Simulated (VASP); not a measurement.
# MnBr3 (P1) in VASP: single point with PBE+U

Aim: the single point of MnBr3 with PBE+U.

All numbers are computed with VASP 6.6.1; they aren't measurements. Logs are shortened: lines on timing, memory, paths and dates and some standing lists are left out, and cuts for length are marked.

### 1 The cell of the first run

The typed cell holds 4 atoms: a = 5.315 Å, b = 5.227 Å, c = 5.230 Å, α = 90.88°, β = 88.89°, γ = 89.68°.

### 2 Single point, PBE+U, collinear spin (atoms moved at random and the cell strained at random)

File INCAR:

```
SYSTEM = MnBr3
ALGO = Normal ; EDIFF = 1E-6
ENCUT = 500 ; GGA = PE
GGA_COMPAT = .False. ; ISIF = 2
ISMEAR = 0 ; ISPIN = 2
KPAR = 4 ; LASPH = .True.
LCHARG = .False. ; LDAU = .True.
LDAUJ = 0 0 ; LDAUL = 2 -1
LDAUPRINT = 1 ; LDAUTYPE = 2
LDAUU = 3.9 0 ; LMAXMIX = 4
LORBIT = 11 ; LREAL = .False.
LWAVE = .False. ; MAGMOM = 4.79 -0.15 -0.14 -0.14
NBANDS = 29 ; NELM = 200
PREC = Accurate ; SIGMA = 0.05
```

File KPOINTS:

```
k-points
0
Gamma
  6 6 6
  0 0 0
```

File POSCAR:

```
MnBr3
1.0
    5.3147356955      0.0151419047      0.0512233004
    0.0151419047      5.2266399042     -0.0404512382
    0.0512233004     -0.0404512382      5.2300710135
Mn Br
1 3
Direct
   -0.0007616438      0.0020712908      0.0065839798
    0.5104002272     -0.0075214752     -0.0027635483
   -0.0043980115      0.0006064266      0.4939986726
   -0.0052405719      0.5048437578      0.0021808960
```

Potentials or basis: VASP PAW PBE potentials, release 64 (Mn_pv, Br).

Run with:

```bash
$ cat potpaw_PBE.64/Mn_pv/POTCAR potpaw_PBE.64/Br/POTCAR > POTCAR
$ mpirun -np 4 vasp_std > vasp.out
```

OUTCAR:

```text
SYSTEM = MnBr3
   EDIFF = 1E-6
   ENCUT = 500
   GGA = PE
   ISIF = 2
   ISMEAR = 0
   ISPIN = 2
   LASPH = .True.
   LORBIT = 11
   LREAL = .False.
   NELM = 200
   PREC = Accurate

 ion  position               nearest neighbor table
   1  0.999  0.002  0.007-   3 2.55   4 2.60   2 2.60   4 2.63   3 2.68   2 2.72
   2  0.510  0.992  0.997-   1 2.60   1 2.72
   3  0.996  0.001  0.494-   1 2.55   1 2.68
   4  0.995  0.505  0.002-   1 2.60   1 2.63

  LATTYP: Found a triclinic cell.
 ALAT       =    11.7557164065
 B/A-ratio  =     1.0099006150
 C/A-ratio  =     1.3199978098
 COS(alpha) =     0.0003960183
 COS(beta)  =     0.5867907161
 COS(gamma) =     0.8071883178

  Lattice vectors:

 A1 = (  10.5782480906,   0.0707350476,  -5.1276244127)
 A2 = (  10.6446132957,   5.2569237136,   0.0619953626)
 A3 = (   5.1820052853, -10.3572354273, -10.3280162502)

Analysis of symmetry for initial positions (statically):
=====================================================================
 Subroutine PRICEL returns:
 Original cell was already a primitive cell.

 Routine SETGRP: Setting up the symmetry group for a
 triclinic supercell.

 Subroutine GETGRP returns: Found  1 space group operations
 (whereof  1 operations were pure point group operations)
 out of a pool of  2 trial point group operations.

The static configuration has the point symmetry C_1 .

Analysis of symmetry for dynamics (positions and initial velocities):
=====================================================================
 Subroutine PRICEL returns:
 Original cell was already a primitive cell.

 Routine SETGRP: Setting up the symmetry group for a
 triclinic supercell.

 Subroutine GETGRP returns: Found  1 space group operations
 (whereof  1 operations were pure point group operations)
 out of a pool of  2 trial point group operations.

The dynamic configuration has the point symmetry C_1 .

Analysis of structural, dynamic, and magnetic symmetry:
=====================================================================
 Subroutine PRICEL returns:
 Original cell was already a primitive cell.

 Routine SETGRP: Setting up the symmetry group for a
 triclinic supercell.

 Subroutine GETGRP returns: Found  1 space group operations
 (whereof  1 operations were pure point group operations)
 out of a pool of  2 trial point group operations.

The overall configuration has the point symmetry C_1 .

 Subroutine INISYM returns: Found  1 space group operations
 (whereof  1 operations are pure point group operations),
 and found     1 'primitive' translations

----------------------------------------------------------------------------------------

                                     Primitive cell

  volume of cell :     145.2583

  direct lattice vectors                    reciprocal lattice vectors
     5.314735695  0.015141905  0.051223300     0.188175509 -0.000559453 -0.001847317
     0.015141905  5.226639904 -0.040451238    -0.000559453  0.191340627  0.001485376
     0.051223300 -0.040451238  5.230071013    -0.001847317  0.001485376  0.191231574

  length of vectors
     5.315004103  5.226818370  5.230478270     0.188185408  0.191347210  0.191246265

  position of ions in fractional coordinates (direct lattice)
     0.999238356  0.002071291  0.006583980
     0.510400227  0.992478525  0.997236452
     0.995601988  0.000606427  0.493998673
     0.994759428  0.504843758  0.002180896

  ion indices of the primitive-cell ions
   primitive index   ion index
                 1           1
                 2           2
                 3           3
                 4           4

----------------------------------------------------------------------------------------

 KPOINTS: k-points

Automatic generation of k-mesh.
 Grid dimensions read from file:
 generate k-points for:    6    6    6

 Generating k-lattice:

  Cartesian coordinates                     Fractional coordinates (reciprocal lattice)
     0.031362585 -0.000093242 -0.000307886     0.166666667  0.000000000  0.000000000
    -0.000093242  0.031890105  0.000247563     0.000000000  0.166666667 -0.000000000
    -0.000307886  0.000247563  0.031871929    -0.000000000  0.000000000  0.166666667

  Length of vectors
     0.031364235  0.031891202  0.031874377

  Shift w.r.t. Gamma in fractional coordinates (k-lattice)
     0.000000000  0.000000000  0.000000000

 Subroutine IBZKPT returns following result:
 ===========================================

 Found    112 irreducible k-points:

 Following reciprocal coordinates:
            Coordinates               Weight
  0.000000  0.000000  0.000000      1.000000
  0.166667  0.000000  0.000000      2.000000
  0.333333 -0.000000  0.000000      2.000000
  0.500000 -0.000000  0.000000      1.000000
  0.000000  0.166667  0.000000      2.000000
  0.166667  0.166667  0.000000      2.000000
[... 16 lines left out ...]
  0.333333  0.000000  0.166667      2.000000
  0.500000  0.000000  0.166667      2.000000
 [... further k-points ...]
   k-points           NKPTS =    112   k-points in BZ     NKDIM =    112   number of bands    NBANDS=     29
   number of dos      NEDOS =    301   number of ions     NIONS =      4
   total plane-waves  NPLWV =  64000
   dimension x,y,z NGX =    40 NGY =   40 NGZ =   40
   dimension x,y,z NGXF=    80 NGYF=   80 NGZF=   80
   ions per type =               1   3
   NGX,Y,Z   is equivalent  to a cutoff of  12.51, 12.72, 12.71 a.u.
   NGXF,Y,Z  is equivalent  to a cutoff of  25.02, 25.45, 25.43 a.u.
 SYSTEM =  MnBr3
   PREC   = accura    normal or accurate (medium, high low for compatibility)
   ISTART =      0    job   : 0-new  1-cont  2-samecut
   ICHARG =      2    charge: 1-file 2-atom 10-const
   ISPIN  =      2    spin polarized calculation?
   LNONCOLLINEAR =      F non collinear calculations
   LSORBIT =      F    spin-orbit coupling
   LASPH  =      T    aspherical Exc in radial PAW
   ENCUT  =  500.0 eV  36.75 Ry    6.06 a.u.   9.69  9.53  9.54*2*pi/ulx,y,z
   NELM   =    200;   NELMIN=  2; NELMDL= -5     # of ELM steps
   EDIFF  = 0.1E-05   stopping-criterion for ELM
   LREAL  =      F    real-space projection
   EDIFFG = 0.1E-04   stopping-criterion for IOM
   NSW    =      0    number of steps for IOM
   IBRION =     -1    ionic relax: 0-MD 1-quasi-New 2-CG
   NFREE  =      0    steps in history (QN), initial steepest desc. (CG)
   ISIF   =      2    stress and relaxation
   ISYM   =      2    0-nonsym 1-usesym 2-fastsym
   POTIM  = 0.5000    time-step for ionic-motion
   TEBEG  =    0.0;   TEEND  =   0.0 temperature during run
   PSTRESS=    0.0 pullay stress
   NELECT =      34.0000    total number of electrons
   NUPDOWN=      -1.0000    fix difference up-down
   EMIN   =  10.00;   EMAX   =-10.00  energy-range for DOS
   EFERMI =   0.00;   METHOD = LEGACY
   ISMEAR =     0;   SIGMA  =   0.05  broadening in eV -4-tet -1-fermi 0-gaus
   EFERMI_NEDOS =   21; number of points for ismear=-14 and -15
   IALGO  =     38    algorithm
   IMIX   =      4    mixing-type and parameters
     AMIX     =   0.40;   BMIX     =  1.00
     AMIX_MAG =   1.60;   BMIX_MAG =  1.00
  volume/ion in A,a.u.               =      36.31       245.06
  Fermi-wavevector in a.u.,A,eV,Ry     =   1.008914  1.906571 13.849470  1.017907
  Thomas-Fermi vector in A             =   2.141810
   LORBIT       =     11    0 simple, 1 ext, 2 COOP (PROOUT), +10 PAW based schemes
 LDA+U is selected, type is set to LDAUTYPE =  2
   angular momentum for each species LDAUL =     2   -1
   U (eV)           for each species LDAUU =   3.9  0.0
   J (eV)           for each species LDAUJ =   0.0  0.0
   GGA     = PE    functional components
   LHFCALC =     F    Hartree Fock is set to
   AEXX    =    0.0000 exact exchange contribution
   IVDW    =     0    specifies the selected vdW correction
   LEPSILON=     F    determine dielectric tensor
   LRPA    =     F    only Hartree local field effects (RPA)
 spin polarized calculation
 Gauss-broadening in eV      SIGMA  =   0.05
  energy-cutoff  :      500.00
  volume of cell :      145.26
 maximum number of plane-waves:      3733
   NGX = 19   NGY = 19   NGZ = 19

atom =   1  type =  1  l = 2

 onsite density matrix

spin component  1

  0.9424 -0.0000  0.0003  0.0000 -0.0001
 -0.0000  0.9425  0.0003 -0.0000 -0.0004
  0.0003  0.0003  0.8936 -0.0003 -0.0022
  0.0000 -0.0000 -0.0003  0.9425 -0.0006
 -0.0001 -0.0004 -0.0022 -0.0006  0.8962

spin component  2

  0.0246  0.0002 -0.0003 -0.0001  0.0001
  0.0002  0.0264 -0.0003  0.0001  0.0005
 -0.0003 -0.0003  0.0838  0.0003  0.0022
 -0.0001  0.0001  0.0003  0.0251  0.0010
  0.0001  0.0005  0.0022  0.0010  0.0804

 occupancies and eigenvectors

  o =  0.0245  v =  0.0000  0.0000  0.0000  0.0000  0.0000  0.9746 -0.0968  0.0040  0.2019 -0.0050      0.0000  0.0000  0.0000  0.0000  0.0000  0.0000  0.0000  0.0000  0.0000  0.0000
  o =  0.0251  v =  0.0000  0.0000  0.0000  0.0000  0.0000 -0.2052 -0.0250 -0.0065  0.9783 -0.0160      0.0000  0.0000  0.0000  0.0000  0.0000  0.0000  0.0000  0.0000  0.0000  0.0000
  o =  0.0264  v =  0.0000  0.0000  0.0000  0.0000  0.0000 -0.0896 -0.9949 -0.0064 -0.0441  0.0098      0.0000  0.0000  0.0000  0.0000  0.0000  0.0000  0.0000  0.0000  0.0000  0.0000
  o =  0.0794  v =  0.0000  0.0000  0.0000  0.0000  0.0000  0.0048  0.0107 -0.4420  0.0129  0.8968      0.0000  0.0000  0.0000  0.0000  0.0000  0.0000  0.0000  0.0000  0.0000  0.0000
  o =  0.0849  v =  0.0000  0.0000  0.0000  0.0000  0.0000 -0.0041 -0.0016  0.8969  0.0123  0.4420      0.0000  0.0000  0.0000  0.0000  0.0000  0.0000  0.0000  0.0000  0.0000  0.0000
  o =  0.8923  v =  0.0038  0.0006 -0.8651 -0.0114 -0.5015  0.0000  0.0000  0.0000  0.0000  0.0000      0.0000  0.0000  0.0000  0.0000  0.0000  0.0000  0.0000  0.0000  0.0000  0.0000
  o =  0.8975  v = -0.0042 -0.0103  0.5015 -0.0092 -0.8650  0.0000  0.0000  0.0000  0.0000  0.0000      0.0000  0.0000  0.0000  0.0000  0.0000  0.0000  0.0000  0.0000  0.0000  0.0000
  o =  0.9424  v =  0.9846  0.1724  0.0061  0.0297 -0.0036  0.0000  0.0000  0.0000  0.0000  0.0000      0.0000  0.0000  0.0000  0.0000  0.0000  0.0000  0.0000  0.0000  0.0000  0.0000
  o =  0.9425  v = -0.0444  0.0819 -0.0050  0.9955 -0.0142  0.0000  0.0000  0.0000  0.0000  0.0000      0.0000  0.0000  0.0000  0.0000  0.0000  0.0000  0.0000  0.0000  0.0000  0.0000
  o =  0.9425  v = -0.1693  0.9816  0.0052 -0.0883 -0.0069  0.0000  0.0000  0.0000  0.0000  0.0000      0.0000  0.0000  0.0000  0.0000  0.0000  0.0000  0.0000  0.0000  0.0000  0.0000

 number of electron      34.0000008 magnetization       4.1707483

 Free energy of the ion-electron system (eV)
  ---------------------------------------------------
  ext. energy  EPLUGINS =         0.00000000
  ---------------------------------------------------
  free energy    TOTEN  =       -14.37517922 eV

  energy without entropy =      -14.37123189  energy(sigma->0) =      -14.37320556

 E-fermi :  -1.1430     XC(G=0):  -7.2681

 val. band max:       -1.1627390010   @ k =   0.3333  -0.3333   0.3333
 cond. band min:      -1.1401726224   @ k =   0.5000   0.3333   0.5000
 fundamental gap:      0.0225663786
 Fermi energy:        -1.1429992899

 spin component 1

 k-point     1 :       0.0000    0.0000    0.0000
  band No.  band energies     occupation
      1     -51.4068      1.00000
      2     -51.4056      1.00000
      3     -51.4029      1.00000
      4     -15.0918      1.00000
      5     -14.3953      1.00000
      6     -14.3272      1.00000
[... 1529 lines left out ...]
     28       9.0842      0.00000
     29       9.4409      0.00000

 [... further k-points ...]

------------------------ aborting loop because EDIFF is reached ----------------------------------------

  FORCE on cell =-STRESS in cart. coord.  units (eV):
  Direction    XX          YY          ZZ          XY          YZ          ZX
  --------------------------------------------------------------------------------------
  -------------------------------------------------------------------------------------
  Total       -0.5504214      0.0560524      0.1614573     -0.0401348      0.0958613     -0.0915400
  in kB       -6.0710641      0.6182496      1.7808489     -0.4426812      1.0573355     -1.0096724
  external PRESSURE =      -1.2239885 kB  Pullay stress =       0.0000000 kB

 VOLUME and BASIS-vectors are now :
 -----------------------------------------------------------------------------
  energy-cutoff  :      500.00
  volume of cell :      145.26
      direct lattice vectors                 reciprocal lattice vectors
     5.314735695  0.015141905  0.051223300     0.188175509 -0.000559453 -0.001847317
     0.015141905  5.226639904 -0.040451238    -0.000559453  0.191340627  0.001485376
     0.051223300 -0.040451238  5.230071013    -0.001847317  0.001485376  0.191231574

 POSITION                                       TOTAL-FORCE (eV/Angst)
 -----------------------------------------------------------------------------------
      5.31106      0.02569      0.08554         0.181941      0.079274     -0.238586
      2.77875      5.15472      5.20161        -0.287625      0.030578     -0.024855
      5.31667     -0.00174      2.63462         0.051632      0.020052      0.305157
      5.29464      2.65361      0.04194         0.054052     -0.129903     -0.041715
 -----------------------------------------------------------------------------------
    total drift:                                0.000037      0.000802     -0.000619

  FREE ENERGIE OF THE ION-ELECTRON SYSTEM (eV)
  ---------------------------------------------------
  free  energy   TOTEN  =       -14.3751792207 eV

  energy  without entropy=      -14.3712318897  energy(sigma->0) =      -14.37320556

 total charge

# of ion       s       p       d       tot
------------------------------------------
    1        0.219   6.165   4.841  11.224
    2        1.614   3.203   0.010   4.827
    3        1.614   3.213   0.011   4.838
    4        1.614   3.212   0.011   4.836
--------------------------------------------------
tot          5.060  15.792   4.873  25.725

 magnetization (x)

# of ion       s       p       d       tot
------------------------------------------
    1        0.044   0.033   4.369   4.446
    2        0.000  -0.141   0.004  -0.137
    3        0.001  -0.132   0.004  -0.127
    4        0.001  -0.134   0.004  -0.129
--------------------------------------------------
tot          0.046  -0.374   4.382   4.053
```

It took 2.8 min on 4 MPI ranks of Intel Xeon Platinum 8259CL at 2.50GHz (Skylake/Cascade Lake), shared host; peak memory 0.74 GiB.

What came out:

* Free energy: -14.3752 eV
* Pressure: -0.1 GPa
* Largest force: 0.310 eV/Å
* Net moment: 4.17 μB per cell
* Site moments: Mn +4.45; Br -0.14, -0.13 (each value once) μB
* Valence electrons inside the program's atomic spheres: Mn 11.22; Br 4.83, 4.84 (each value once)

Forces in eV/Å, atoms in the order of the input:
```
Mn   0.182  0.079 -0.239
Br  -0.288  0.031 -0.025
Br   0.052  0.020  0.305
Br   0.054 -0.130 -0.042
```

Stress tensor (GPa, compression positive):
```
-0.61 -0.04 -0.10
-0.04  0.06  0.11
-0.10  0.11  0.18
```

Levels at points of the mesh, in eV from the Fermi level:
Spin up:
| k point | band 17 | band 18 | band 19 | band 20 | band 21 | band 22 |
| --- | --- | --- | --- | --- | --- | --- |
| (0.00, 0.00, 0.00) | -0.56 | -0.40 | -0.38 | -0.32 | 2.27 | 5.81 |
| (0.50, 0.00, 0.00) | -0.70 | -0.66 | -0.53 | -0.41 | 5.10 | 7.52 |
| (0.00, 0.50, 0.00) | -0.76 | -0.69 | -0.52 | -0.37 | 5.29 | 7.57 |
| (0.50, 0.50, 0.00) | -0.74 | -0.67 | 0.18 | 0.61 | 6.80 | 7.07 |
| (0.00, 0.00, 0.50) | -0.75 | -0.71 | -0.48 | -0.42 | 5.27 | 7.57 |
| (0.50, 0.00, 0.50) | -0.74 | -0.66 | 0.18 | 0.61 | 6.81 | 7.10 |
| (0.00, 0.50, 0.50) | -0.74 | -0.71 | 0.19 | 0.69 | 6.94 | 7.04 |
| (0.50, 0.50, 0.50) | 0.19 | 0.19 | 0.59 | 0.70 | 5.93 | 6.12 |
Spin down:
| k point | band 12 | band 13 | band 14 | band 15 | band 16 | band 17 | band 18 | band 19 |
| --- | --- | --- | --- | --- | --- | --- | --- | --- |
| (0.00, 0.00, 0.00) | -0.68 | -0.54 | -0.52 | -0.46 | 3.04 | 3.07 | 3.09 | 3.21 |
| (0.50, 0.00, 0.00) | -1.17 | -0.86 | -0.66 | -0.54 | 3.06 | 3.21 | 3.38 | 3.69 |
| (0.00, 0.50, 0.00) | -1.26 | -0.85 | -0.65 | -0.52 | 3.10 | 3.24 | 3.34 | 3.72 |
| (0.50, 0.50, 0.00) | -1.24 | -1.17 | -1.13 | 0.06 | 3.27 | 3.70 | 3.73 | 3.97 |
| (0.00, 0.00, 0.50) | -1.26 | -0.85 | -0.61 | -0.55 | 3.10 | 3.24 | 3.34 | 3.72 |
| (0.50, 0.00, 0.50) | -1.25 | -1.21 | -1.11 | 0.06 | 3.27 | 3.70 | 3.73 | 3.97 |
| (0.00, 0.50, 0.50) | -1.30 | -1.09 | -1.08 | 0.08 | 3.27 | 3.76 | 3.76 | 3.97 |
| (0.50, 0.50, 0.50) | -2.10 | 0.07 | 0.07 | 0.08 | 3.97 | 3.98 | 3.98 | 5.02 |

Eigenvalues of the final occupation matrices:
```tsv
site	spin	trace	eigenvalues
site 1 d	1	4.62	0.89 0.90 0.94 0.94 0.94
site 1 d	2	0.24	0.02 0.03 0.03 0.08 0.08
```

Caveat: the cell differs from its parent crystal (atoms moved at random and the cell strained at random).
